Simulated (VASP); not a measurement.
Wanted: the native input for a VASP 6.6.1 run.

```
Task                   : single point
Functional             : PBE
Potentials or basis    : VASP PAW PBE potentials, release 64 (Al, N)
Cutoff                 : 520 eV
k mesh                 : 8 × 6 × 1
Occupations            : gaussian, width 0.03 eV
Spin                   : no spin polarisation
Dipole correction      : yes
Further INCAR settings : ALGO = Normal; EDIFF = 1e-06; NBANDS = 26; NELMDL = -8
```

The structure of AlN lies in POSCAR:

```
AlN
1.0
    3.1309443649      0.0000000000      0.0000000000
    0.0000000000      5.0135379219      0.0000000000
    0.0000000000      0.0000000000     17.6152843436
Al N
4 4
Direct
    0.5000000000     -0.0202100120      0.4158174443
    0.0000000000      0.5059194651      0.4392022754
    1.0000000000      0.0059194779      0.5607977210
    0.5000000000      0.4797900776      0.5841825678
    0.5000000000      0.6294445323      0.4000780118
    0.0000000000      0.1308459385      0.4477526924
    1.0000000000      0.6308459605      0.5522472811
    0.5000000000      0.1294445601      0.5999220062
```

One way to write it, as run:

INCAR

```
SYSTEM = AlN
  PREC = Accurate
  ENCUT = 520
  EDIFF = 1E-6
  ISMEAR = 0
  SIGMA = 0.03
  LREAL = .FALSE.
  LASPH = .TRUE.
  NELM = 120
  ALGO = Normal
  ISIF = 2
  LWAVE = .FALSE.
  LCHARG = .TRUE.
  LDIPOL = .TRUE.
  IDIPOL = 3
  DIPOL = 0.5 0.5 0.500
  GGA = PE
  LELF = .TRUE.
  LVHAR = .TRUE.
  LVACPOTAV = .TRUE.
  NBANDS = 26
  GGA_COMPAT = .FALSE.
  NELMDL = -8
```

KPOINTS

```
regular mesh
0
G
  8 6 1
  0 0 0
```

Potentials or basis: VASP PAW PBE potentials, release 64 (Al, N).

Command:

```sh
$ cat potpaw_PBE.64/Al/POTCAR potpaw_PBE.64/N/POTCAR > POTCAR
$ mpirun -np 1 vasp_std > vasp.out
```

It gave:

```json
{
  "Largest force": "0.016 eV/Å",
  "Band gap on the k mesh": "2.56 eV (least direct gap 2.64 eV)"
}
```

Run time: 2.7 min on 1 thread of Intel(R) Xeon(R) Platinum 8375C CPU @ 2.90GHz (Ice Lake), on a shared host, peak memory 0.41 GiB.
